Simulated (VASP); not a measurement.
# Se (P6_3/mmc) in VASP: single point with PBE

Aim: the single point of Se with PBE.

Everything below comes from runs of VASP 6.6.1. Logs are shortened: lines on timing, memory, paths and dates and some standing lists are left out, and cuts for length are marked.

## (1) The cell of the first run

The structure is hexagonal, space group P6_3/mmc (No. 194). Conventional cell: a = 3.808 Å, b = 3.808 Å, c = 7.255 Å, α = 90.00°, β = 90.00°, γ = 120.00°. Se (site symmetry -3m) has 14 Se at 2.85 to 3.81 Å within 3.9 Å. Within 3.9 Å of Se (site symmetry -6m2) lie 12 Se at 2.85 to 3.81 Å.

This isn't the form of Se at room conditions, which is trigonal, of chains.

## (2) Single point, PBE

The input, INCAR:

```
ALGO = Normal ; EDIFF = 1E-6
ENCUT = 500 ; GGA = PE
GGA_COMPAT = False ; ISIF = 2
ISMEAR = -1 ; LASPH = True
LCHARG = False ; LREAL = False
LWAVE = False ; NBANDS = 20
NELM = 120 ; PREC = Accurate
SIGMA = 0.1
```

The input, KPOINTS:

```
k-points
0
Gamma
  13 13 6
```

The input, POSCAR:

```
Se
1.0
    3.8080012551      0.0000000000      0.0000000000
   -1.9040006276      3.2978258245      0.0000000000
    0.0000000000      0.0000000000      7.2549090830
Se
4
Direct
    0.0000000000      0.0000000000      0.0000000000
    1.0000000000      0.0000000000      0.5000000000
    0.3333333333      0.6666666667      0.2500000000
    0.6666666667      0.3333333333      0.7500000000
```

Potentials or basis: VASP PAW PBE potentials, release 64 (Se).

On the command line:

```bash
cat potpaw_PBE.64/Se/POTCAR > POTCAR
mpirun -np 1 vasp_std > vasp.out
```

OUTCAR:

```text
EDIFF = 1E-6
   ENCUT = 500
   GGA = PE
   ISIF = 2
   ISMEAR = -1
   LASPH = True
   LREAL = False
   NELM = 120
   PREC = Accurate

 ion  position               nearest neighbor table
   1  0.000  0.000  0.000-
   2  0.000  0.000  0.500-
   3  0.333  0.667  0.250-
   4  0.667  0.333  0.750-

  LATTYP: Found a hexagonal cell.
 ALAT       =     3.8080012551
 C/A-ratio  =     1.9051750766

  Lattice vectors:

 A1 = (   3.8080012551,   0.0000000000,   0.0000000000)
 A2 = (  -1.9040006276,   3.2978258245,   0.0000000000)
 A3 = (   0.0000000000,   0.0000000000,   7.2549090830)

Analysis of symmetry for initial positions (statically):
=====================================================================
 Subroutine PRICEL returns:
 Original cell was already a primitive cell.

 Routine SETGRP: Setting up the symmetry group for a
 hexagonal supercell.

 Subroutine GETGRP returns: Found 24 space group operations
 (whereof 12 operations were pure point group operations)
 out of a pool of 24 trial point group operations.

The static configuration has the point symmetry D_3d.
 The point group associated with its full space group is D_6h.

Analysis of symmetry for dynamics (positions and initial velocities):
=====================================================================
 Subroutine PRICEL returns:
 Original cell was already a primitive cell.

 Routine SETGRP: Setting up the symmetry group for a
 hexagonal supercell.

 Subroutine GETGRP returns: Found 24 space group operations
 (whereof 12 operations were pure point group operations)
 out of a pool of 24 trial point group operations.

The dynamic configuration has the point symmetry D_3d.
 The point group associated with its full space group is D_6h.

 Subroutine INISYM returns: Found 24 space group operations
 (whereof 12 operations are pure point group operations),
 and found     1 'primitive' translations

----------------------------------------------------------------------------------------

                                     Primitive cell

  volume of cell :      91.1081

  direct lattice vectors                    reciprocal lattice vectors
[... 86 lines left out ...]
   LNONCOLLINEAR =      F non collinear calculations
   LSORBIT =      F    spin-orbit coupling
   LASPH  =      T    aspherical Exc in radial PAW
   ENCUT  =  500.0 eV  36.75 Ry    6.06 a.u.   6.94  6.94 13.23*2*pi/ulx,y,z
   NELM   =    120;   NELMIN=  2; NELMDL= -5     # of ELM steps
   EDIFF  = 0.1E-05   stopping-criterion for ELM
   LREAL  =      F    real-space projection
   EDIFFG = 0.1E-04   stopping-criterion for IOM
   NSW    =      0    number of steps for IOM
   IBRION =     -1    ionic relax: 0-MD 1-quasi-New 2-CG
   NFREE  =      0    steps in history (QN), initial steepest desc. (CG)
   ISIF   =      2    stress and relaxation
   ISYM   =      2    0-nonsym 1-usesym 2-fastsym
   POTIM  = 0.5000    time-step for ionic-motion
   TEBEG  =    0.0;   TEEND  =   0.0 temperature during run
   PSTRESS=    0.0 pullay stress
   NELECT =      24.0000    total number of electrons
   NUPDOWN=      -1.0000    fix difference up-down
   EMIN   =  10.00;   EMAX   =-10.00  energy-range for DOS
   EFERMI =   0.00;   METHOD = LEGACY
   ISMEAR =    -1;   SIGMA  =   0.10  broadening in eV -4-tet -1-fermi 0-gaus
   EFERMI_NEDOS =   21; number of points for ismear=-14 and -15
   IALGO  =     38    algorithm
   IMIX   =      4    mixing-type and parameters
     AMIX     =   0.40;   BMIX     =  1.00
     AMIX_MAG =   1.60;   BMIX_MAG =  1.00
  volume/ion in A,a.u.               =      22.78       153.71
  Fermi-wavevector in a.u.,A,eV,Ry     =   1.049445  1.983163 14.984568  1.101335
  Thomas-Fermi vector in A             =   2.184408
   LORBIT       =      0    0 simple, 1 ext, 2 COOP (PROOUT), +10 PAW based schemes
   GGA     = PE    functional components
   LHFCALC =     F    Hartree Fock is set to
   AEXX    =    0.0000 exact exchange contribution
   IVDW    =     0    specifies the selected vdW correction
   LEPSILON=     F    determine dielectric tensor
   LRPA    =     F    only Hartree local field effects (RPA)
 non-spin polarized calculation
  energy-cutoff  :      500.00
  volume of cell :       91.11
 maximum number of plane-waves:      2329
 NGX is ok and might be reduce to    28

 number of electron      23.9999997 magnetization

 Free energy of the ion-electron system (eV)
  ---------------------------------------------------
  ext. energy  EPLUGINS =         0.00000000
  ---------------------------------------------------
  free energy    TOTEN  =       -12.86693573 eV

  energy without entropy =      -12.78475746  energy(sigma->0) =      -12.82584660

 E-fermi :   4.5499     XC(G=0):  -9.8970

 val. band max:        4.5448920911   @ k =   0.3846   0.0769   0.1667
 cond. band min:       4.5511290204   @ k =   0.1538   0.1538   0.3333
 fundamental gap:      0.0062369292
 Fermi energy:         4.5498910097

 k-point     1 :       0.0000    0.0000    0.0000
  band No.  band energies     occupation
      1     -11.3617      2.00000
      2      -9.2186      2.00000
      3      -9.0980      2.00000
      4      -5.4971      2.00000
      5       0.3916      2.00000
      6       1.7753      2.00000
[... 541 lines left out ...]
     19      12.2062      0.00000
     20      12.3379      0.00000

 [... further k-points ...]

------------------------ aborting loop because EDIFF is reached ----------------------------------------

  FORCE on cell =-STRESS in cart. coord.  units (eV):
  Direction    XX          YY          ZZ          XY          YZ          ZX
  --------------------------------------------------------------------------------------
  -------------------------------------------------------------------------------------
  Total       -0.1769892     -0.1769892      0.3035979      0.0000000      0.0000000     -0.0000000
  in kB       -3.1124367     -3.1124367      5.3389096      0.0000000      0.0000000     -0.0000000
  external PRESSURE =      -0.2953213 kB  Pullay stress =       0.0000000 kB

 VOLUME and BASIS-vectors are now :
 -----------------------------------------------------------------------------
  energy-cutoff  :      500.00
  volume of cell :       91.11
      direct lattice vectors                 reciprocal lattice vectors
     3.808001255  0.000000000  0.000000000     0.262604955  0.151615042  0.000000000
    -1.904000628  3.297825824  0.000000000     0.000000000  0.303230083  0.000000000
     0.000000000  0.000000000  7.254909083     0.000000000  0.000000000  0.137837703

 POSITION                                       TOTAL-FORCE (eV/Angst)
 -----------------------------------------------------------------------------------
      0.00000      0.00000      0.00000         0.000000     -0.000000     -0.000000
      0.00000      0.00000      3.62745         0.000000     -0.000000     -0.000000
     -0.00000      2.19855      1.81373         0.000000     -0.000000      0.000000
      1.90400      1.09928      5.44118        -0.000000      0.000000     -0.000000
 -----------------------------------------------------------------------------------
    total drift:                                0.000000     -0.000000     -0.000000

  FREE ENERGIE OF THE ION-ELECTRON SYSTEM (eV)
  ---------------------------------------------------
  free  energy   TOTEN  =       -12.8669357321 eV

  energy  without entropy=      -12.7847574596  energy(sigma->0) =      -12.82584660
```

OSZICAR:

```text
N       E                     dE             d eps       ncg     rms          rms(c)
DAV:   1     0.104836324971E+03    0.10484E+03   -0.99632E+03  3360   0.999E+02
DAV:   2    -0.604303219744E+01   -0.11088E+03   -0.10833E+03  4724   0.169E+02
DAV:   3    -0.127999368793E+02   -0.67569E+01   -0.66958E+01  4064   0.426E+01
DAV:   4    -0.128544795488E+02   -0.54543E-01   -0.54493E-01  4076   0.451E+00
DAV:   5    -0.128548143973E+02   -0.33485E-03   -0.33481E-03  3980   0.355E-01    0.687E+00
DAV:   6    -0.128603341649E+02   -0.55198E-02   -0.85119E-03  4064   0.566E-01    0.413E+00
DAV:   7    -0.128667853528E+02   -0.64512E-02   -0.11048E-02  3880   0.651E-01    0.113E-01
DAV:   8    -0.128668514377E+02   -0.66085E-04   -0.17492E-04  4004   0.766E-02    0.658E-02
DAV:   9    -0.128669320945E+02   -0.80657E-04   -0.17287E-04  3880   0.730E-02    0.149E-02
DAV:  10    -0.128669337266E+02   -0.16320E-05   -0.25703E-06  3912   0.924E-03    0.753E-03
DAV:  11    -0.128669356319E+02   -0.19053E-05   -0.28218E-06  3744   0.962E-03    0.245E-03
DAV:  12    -0.128669357321E+02   -0.10024E-06   -0.56411E-08  2372   0.149E-03
   1 F= -.12866936E+02 E0= -.12825847E+02  d E =-.821783E-01
```

stdout:

```text
POSCAR found type information on POSCAR Se
 POSCAR found :  1 types and       4 ions
 scaLAPACK will be used
 LDA part: xc-table for (Slater+PW92), standard interpolation
 POSCAR, INCAR and KPOINTS ok, starting setup
 FFT: planning ... GRIDC
 FFT: planning ... GRID_SOFT
 FFT: planning ... GRID
 WAVECAR not read
 entering main loop
```

It took 87 s on 1 thread of Intel Xeon (Emerald Rapids), shared host; peak memory 0.25 GiB.

Results:

```yaml
Free_energy: -12.8669 eV
Pressure: 0.0 GPa
Band_gap_on_the_k_mesh: zero (bands 12 and 13 overlap by 1.88 eV)
```

Stress tensor (GPa, compression positive):
```
-0.31  0.00  0.00
 0.00 -0.31  0.00
 0.00  0.00  0.53
```
